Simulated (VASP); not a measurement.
## Ta: single point with PBE+D3(BJ)

Ta, a slab with vacuum:

```
CELL_PARAMETERS angstrom
6.56989 0.00000 0.00000
0.00000 6.56989 0.00000
0.00000 0.00000 24.74342
ATOMIC_POSITIONS crystal
Ta 0.25000 0.75000 0.32332
Ta 0.25000 0.25000 0.32332
Ta 0.75000 0.75000 0.32332
Ta 0.75000 0.25000 0.32332
Ta 0.50000 0.50000 0.38970
Ta 0.50000 0.00000 0.38970
Ta 0.00000 0.50000 0.38970
Ta 0.00000 0.00000 0.38970
Ta 0.74697 0.24699 0.45643
Ta 0.74984 0.75359 0.45619
Ta 0.25361 0.25002 0.45608
Ta 0.24795 0.74790 0.45543
Ta 0.01457 0.01070 0.51774
Ta 0.99526 0.49486 0.51625
Ta 0.47847 0.97932 0.52320
Ta 0.51049 0.51372 0.51770
```

```yaml
Program: VASP 6.6.1
Task: single point
Functional: PBE
Dispersion: D3(BJ)
Potentials_or_basis: VASP PAW PBE potentials, release 64 (Ta_pv)
Cutoff: 520 eV
k_mesh: 3 × 3 × 1
Occupations: gaussian, width 0.1 eV
Spin: no spin polarisation
Dipole_correction: yes
Further_INCAR_settings: LREAL = Auto; ALGO = Normal; EDIFF = 1e-06; NBANDS = 102
```

| Quantity | Value |
| --- | --- |
| Largest force | 0.773 eV/Å |
| Band gap on the k mesh | zero (bands 88 and 89 overlap by 0.19 eV) |
| Dispersion energy per atom | -0.408 eV |

Forces in eV/Å, atoms in the order of the input:
```
Ta   0.035  0.034  0.609
Ta  -0.003 -0.053  0.609
Ta  -0.055 -0.004  0.614
Ta   0.021  0.019  0.654
Ta   0.178  0.023 -0.589
Ta  -0.065 -0.071 -0.767
Ta  -0.178 -0.162 -0.610
Ta   0.012  0.165 -0.587
Ta   0.011  0.001  0.180
Ta   0.012  0.052  0.100
Ta   0.049  0.002  0.102
Ta   0.115  0.117  0.091
Ta  -0.193 -0.095  0.110
Ta   0.012  0.023  0.116
Ta   0.142  0.130 -0.748
Ta  -0.094 -0.180  0.115
```

Levels at points of the mesh, in eV from the Fermi level:
```csv
k point,band 86,band 87,band 88,band 89,band 90,band 91
"(0.00, 0.00, 0.00)",-0.05,0.03,0.18,0.19,0.22,0.23
```

Run time: 18 min on 1 thread of Intel(R) Xeon(R) 6975P-C (Granite Rapids), with other jobs on the host, peak memory 1.1 GiB.

Caveat: spin-orbit coupling is left out, which moves the levels of the heavy elements.
